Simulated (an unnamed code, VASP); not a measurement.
Y: VASP beside the unnamed code

```xyz
1
Lattice="-1.8152 1.8152 1.8152 1.8152 -1.8152 1.8152 1.8152 1.8152 -1.8152" Properties=species:S:1:pos:R:3 pbc="T T T"
Y     0.0000    0.0000    0.0000
```

Change from the starting cell: volume scaled by 0.8, crystal datasets.

Alike in both runs: task single point; functional LDA; k mesh 14 × 14 × 14; occupations fermi-dirac, width 0.05 eV; no spin polarisation.

|  | VASP | unnamed code |
| --- | --- | --- |
| version | VASP 6.6.1 | unnamed code |
| potentials or method | VASP PAW LDA potentials, release 64 (Y_sv), cutoff 500 eV | all-electron PAW with datasets made for the crystal, scalar-relativistic |

VASP gave:

| Property | Result |
| --- | --- |
| pressure (GPa) | 13.4 |

Q: What did the unnamed code give for the same quantities?

A: Pressure (GPa): 13.7.

LDA's correlation is that of Perdew and Zunger in VASP and of Perdew and Wang (1992) in the unnamed code. The unnamed code ran all-electron here, and VASP with PAW potentials.

Cost of the runs:

- unnamed code: 4.5 s of wall time on 1 thread of an Arm Neoverse V1, started by `dft run input.yaml --threads 1 --pin off --max-ram 2048MiB --backend cpu --events-out ev --progress --plain --runs-dir out`.

Each time is that of a single run on a shared host, so it is rough. A time includes anything else that the run computed. The unnamed code was a development build.
